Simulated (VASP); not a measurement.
# RaS (P-6m2) in VASP: a series of runs, part 2 of 2

VASP 6.6.1. Earlier steps stand in the parts before.

## Step 4: Single point, PBE

This run uses another cell than the first one, of 39.70 Å³/atom.

File INCAR:

```
SYSTEM = RaS
ALGO     = Normal         ! electronic algorithm
EDIFF    = 1E-6           ! SCF threshold, eV
ENCUT    = 500            ! plane-wave cutoff, eV
GGA      = PE             ! functional
GGA_COMPAT= .False.      
ISIF     = 2              ! what is computed and relaxed
ISMEAR   = 0              ! smearing method
LASPH    = .True.         ! aspherical terms in the spheres
LCHARG   = .False.        ! write CHGCAR
LREAL    = .False.        ! projectors in reciprocal space
LWAVE    = .False.        ! write WAVECAR
NBANDS   = 15             ! bands
NELM     = 120            ! most SCF steps
PREC     = Accurate       ! precision mode
SIGMA    = 0.05           ! smearing width, eV
```

File KPOINTS:

```
k-points
0
Gamma
  6 6 4
  0 0 0
```

File POSCAR:

```
RaS
1.0
    4.6589518050     -0.0000000001      0.0000000000
   -2.3294759024      4.0347706182      0.0000000000
    0.0000000000      0.0000000000      4.2237648643
Ra S
1 1
Direct
    0.0000000000      0.0000000000      0.0000000000
    0.6666666667      0.3333333333      0.5000000000
```

Run with:

```bash
$ cat potpaw_PBE.64/Ra_sv/POTCAR potpaw_PBE.64/S/POTCAR > POTCAR
$ mpirun -np 1 vasp_std > vasp.out
```

Run time: 20 s. Hardware: 1 thread of AMD EPYC 9R45 (Zen 5), shared host; peak memory 0.18 GiB.

Results (log left out):

```
Free energy            : -9.0337 eV
Pressure               : -3.0 GPa
Band gap on the k mesh : 1.86 eV
```

Stress tensor (GPa, compression positive):
```
-2.90  0.00  0.00
 0.00 -2.90  0.00
 0.00  0.00 -3.25
```

Levels at points of the mesh, in eV from the valence-band top:
```
           k point  band 5  band 6  band 7  band 8  band 9  band 10  band 11  band 12
(0.00, 0.00, 0.00)  -10.32   -0.59   -0.59    0.00    1.86     2.58     5.47     5.47
(0.50, 0.00, 0.00)   -9.43   -1.70   -0.48   -0.34    2.54     4.96     5.73     6.18
(0.00, 0.00, 0.50)   -9.19   -2.12   -0.53   -0.53    4.23     4.23     4.30     4.92
(0.50, 0.00, 0.50)  -10.00   -1.26   -0.94   -0.90    3.55     4.66     7.02     7.15
```

Caveat: the cell stands under tension; spin-orbit coupling is left out, which moves the levels of the heavy elements.

## Step 5: Single point, PBE (33.78 Å³/atom)

This run uses another cell than the first one, of 33.78 Å³/atom.

File INCAR:

```
SYSTEM = RaS
PREC     = Accurate       ! precision mode
ENCUT    = 500            ! plane-wave cutoff, eV
EDIFF    = 1E-6           ! SCF threshold, eV
ISMEAR   = 0              ! smearing method
SIGMA    = 0.05           ! smearing width, eV
LREAL    = .False.        ! projectors in reciprocal space
LASPH    = .True.         ! aspherical terms in the spheres
NELM     = 120            ! most SCF steps
ALGO     = Normal         ! electronic algorithm
ISIF     = 2              ! what is computed and relaxed
LWAVE    = .False.        ! write WAVECAR
LCHARG   = .False.        ! write CHGCAR
GGA      = PE             ! functional
NBANDS   = 15             ! bands
GGA_COMPAT= .False.
```

File KPOINTS:

```
Automatic mesh
0
Gamma
  6 6 6
  0 0 0
```

File POSCAR:

```
RaS
1.0
    4.3973098355     -0.0000000001      0.0000000000
   -2.1986549177      3.8081820260      0.0000000000
    0.0000000000      0.0000000000      4.0350079135
Ra S
1 1
Direct
    0.0000000000      0.0000000000      0.0000000000
    0.6666666667      0.3333333333      0.5000000000
```

Run with:

```bash
$ cat potpaw_PBE.64/Ra_sv/POTCAR potpaw_PBE.64/S/POTCAR > POTCAR
$ mpirun -np 1 vasp_std > vasp.out
```

Wall time 18 s (1 thread of AMD EPYC 9R45 (Zen 5), shared host); peak memory 0.17 GiB.

The run converged. Its results:

```yaml
Free_energy: -9.0903 eV
Pressure: 2.2 GPa
Band_gap_on_the_k_mesh: 2.02 eV
```

Levels at points of the mesh, in eV from the valence-band top:
| k point | band 5 | band 6 | band 7 | band 8 | band 9 | band 10 | band 11 | band 12 |
| --- | --- | --- | --- | --- | --- | --- | --- | --- |
| (0.00, 0.00, 0.00) | -9.91 | -0.78 | -0.78 | 0.00 | 2.02 | 2.68 | 5.86 | 5.86 |
| (0.50, 0.00, 0.00) | -9.09 | -2.01 | -0.75 | -0.36 | 2.38 | 5.67 | 6.29 | 6.55 |
| (0.00, 0.00, 0.50) | -8.69 | -2.55 | -0.75 | -0.75 | 4.33 | 4.33 | 4.59 | 5.11 |
| (0.50, 0.00, 0.50) | -10.06 | -1.47 | -1.26 | -1.06 | 3.88 | 5.10 | 7.75 | 7.91 |

Caveat: spin-orbit coupling is left out, which moves the levels of the heavy elements.

## Step 6: Single point, PBE (34.32 Å³/atom)

This run uses another cell than the first one, of 34.32 Å³/atom.

File INCAR:

```
SYSTEM = RaS
  ALGO = Normal
  EDIFF = 1E-6
  ENCUT = 500
  GGA = PE
  GGA_COMPAT = .False.
  ISIF = 2
  ISMEAR = 0
  LASPH = .True.
  LCHARG = .False.
  LREAL = .False.
  LWAVE = .False.
  NBANDS = 15
  NELM = 120
  PREC = Accurate
  SIGMA = 0.05
```

File KPOINTS:

```
k-points
0
Gamma
  6 6 6
  0 0 0
```

File POSCAR:

```
RaS
1.0
    4.4273183137     -0.0000000001      0.0000000000
   -2.2136591567      3.8341701303      0.0000000000
    0.0000000000      0.0000000000      4.0436769648
Ra S
1 1
Direct
    0.0000000000      0.0000000000      0.0000000000
    0.6666666667      0.3333333333      0.5000000000
```

Potentials or basis: VASP PAW PBE potentials, release 64 (Ra_sv, S).

Run with:

```bash
$ cat potpaw_PBE.64/Ra_sv/POTCAR potpaw_PBE.64/S/POTCAR > POTCAR
$ mpirun -np 1 vasp_std > vasp.out
```

OUTCAR:

```text
SYSTEM = RaS
   EDIFF = 1E-6
   ENCUT = 500
   GGA = PE
   ISIF = 2
   ISMEAR = 0
   LASPH = .True.
   LREAL = .False.
   NELM = 120
   PREC = Accurate

 ion  position               nearest neighbor table
   1  0.000  0.000  0.000-
   2  0.667  0.333  0.500-

  LATTYP: Found a hexagonal cell.
 ALAT       =     4.4273183137
 C/A-ratio  =     0.9133467888

  Lattice vectors:

 A1 = (   4.4273183137,  -0.0000000001,   0.0000000000)
[... 617 lines left out ...]

------------------------ aborting loop because EDIFF is reached ----------------------------------------

  FORCE on cell =-STRESS in cart. coord.  units (eV):
  Direction    XX          YY          ZZ          XY          YZ          ZX
  --------------------------------------------------------------------------------------
  -------------------------------------------------------------------------------------
  Total        0.6559531      0.6559531      0.7078344      0.0000000      0.0000000     -0.0000000
  in kB       15.3106908     15.3106908     16.5216599      0.0000000      0.0000000     -0.0000000
  external PRESSURE =      15.7143472 kB  Pullay stress =       0.0000000 kB

 VOLUME and BASIS-vectors are now :
 -----------------------------------------------------------------------------
  energy-cutoff  :      500.00
  volume of cell :       68.64
      direct lattice vectors                 reciprocal lattice vectors
     4.427318314 -0.000000000  0.000000000     0.225870364  0.130406316  0.000000000
    -2.213659157  3.834170130  0.000000000     0.000000000  0.260812631  0.000000000
     0.000000000  0.000000000  4.043676965     0.000000000  0.000000000  0.247299675

 POSITION                                       TOTAL-FORCE (eV/Angst)
 -----------------------------------------------------------------------------------
      0.00000      0.00000      0.00000        -0.000000      0.000000      0.000000
      2.21366      1.27806      2.02184         0.000000      0.000000      0.000000
 -----------------------------------------------------------------------------------
    total drift:                               -0.000000      0.000000      0.000000

  FREE ENERGIE OF THE ION-ELECTRON SYSTEM (eV)
  ---------------------------------------------------
  free  energy   TOTEN  =        -9.1031567579 eV

  energy  without entropy=       -9.1031567579  energy(sigma->0) =       -9.10315676
```

OSZICAR:

```text
N       E                     dE             d eps       ncg     rms          rms(c)
DAV:   1     0.103708519242E+03    0.10371E+03   -0.59507E+03   840   0.880E+02
DAV:   2     0.238184194099E+00   -0.10347E+03   -0.94497E+02  1100   0.188E+02
DAV:   3    -0.953946644135E+01   -0.97777E+01   -0.96308E+01  1232   0.628E+01
DAV:   4    -0.981708625202E+01   -0.27762E+00   -0.27738E+00  1257   0.126E+01
DAV:   5    -0.982612123980E+01   -0.90350E-02   -0.90348E-02  1405   0.157E+00    0.101E+01
DAV:   6    -0.911740798096E+01    0.70871E+00   -0.10742E+00  1071   0.536E+00    0.661E+00
DAV:   7    -0.909294750570E+01    0.24460E-01   -0.38088E-01  1163   0.316E+00    0.544E+00
DAV:   8    -0.909791322633E+01   -0.49657E-02   -0.34259E-02  1248   0.112E+00    0.307E+00
DAV:   9    -0.910271198891E+01   -0.47988E-02   -0.10293E-02   980   0.668E-01    0.566E-01
DAV:  10    -0.910251678873E+01    0.19520E-03   -0.40310E-04  1155   0.144E-01    0.178E-01
DAV:  11    -0.910309594108E+01   -0.57915E-03   -0.46763E-04   924   0.131E-01    0.837E-02
DAV:  12    -0.910315152876E+01   -0.55588E-04   -0.53031E-05  1044   0.436E-02    0.931E-02
DAV:  13    -0.910315618457E+01   -0.46558E-05   -0.11269E-05  1078   0.217E-02    0.861E-03
DAV:  14    -0.910315675792E+01   -0.57334E-06   -0.13589E-06  1136   0.772E-03
   1 F= -.91031568E+01 E0= -.91031568E+01  d E =-.111134E-13
```

Run time: 19 s. Hardware: 1 thread of AMD EPYC 9R45 (Zen 5), shared host; peak memory 0.17 GiB.

What came out:

```
Free energy            : -9.1032 eV
Pressure               : 1.6 GPa
Band gap on the k mesh : 2.03 eV
```

Levels at points of the mesh, in eV from the valence-band top:
```csv
k point,band 6,band 7,band 8,band 9,band 10,band 11
"(0.00, 0.00, 0.00)",-0.78,-0.78,0.00,2.03,2.63,5.82
"(0.50, 0.00, 0.00)",-1.99,-0.71,-0.37,2.39,5.58,6.23
"(0.00, 0.00, 0.50)",-2.52,-0.75,-0.75,4.32,4.32,4.58
"(0.50, 0.00, 0.50)",-1.46,-1.24,-1.05,3.84,5.05,7.69
```

Caveat: spin-orbit coupling is left out, which moves the levels of the heavy elements. A k mesh can miss the band edges.

## Step 7: The runs side by side

```csv
cell,k mesh,gap on the mesh (eV),pressure (GPa)
"a = 4.634, b = 4.634, c = 4.183 Å, angles 90.0, 90.0, 120.0°, 2 atoms",6 × 6 × 4,1.90,-2.5
"a = 4.546, b = 4.546, c = 4.437 Å, angles 90.0, 90.0, 120.0°, 2 atoms",6 × 6 × 4,1.74,-3.3
"a = 4.659, b = 4.659, c = 4.224 Å, angles 90.0, 90.0, 120.0°, 2 atoms",6 × 6 × 4,1.86,-3.0
"a = 4.397, b = 4.397, c = 4.035 Å, angles 90.0, 90.0, 120.0°, 2 atoms",6 × 6 × 6,2.02,2.2
"a = 4.427, b = 4.427, c = 4.044 Å, angles 90.0, 90.0, 120.0°, 2 atoms",6 × 6 × 6,2.03,1.6
```

Alike in all rows: task single point; level PBE; potentials or basis VASP PAW PBE potentials, release 64 (Ra_sv, S); no spin polarisation; cutoff (eV) 500; smearing gaussian 0.05 eV.

Caveats: spin-orbit coupling is left out, which moves the levels of the heavy elements; the stress differs along the axes, from -7 to -2 GPa (at least some runs); the cell stands under tension (at least some runs).

Absolute energies hang on the potentials; compare differences alone.
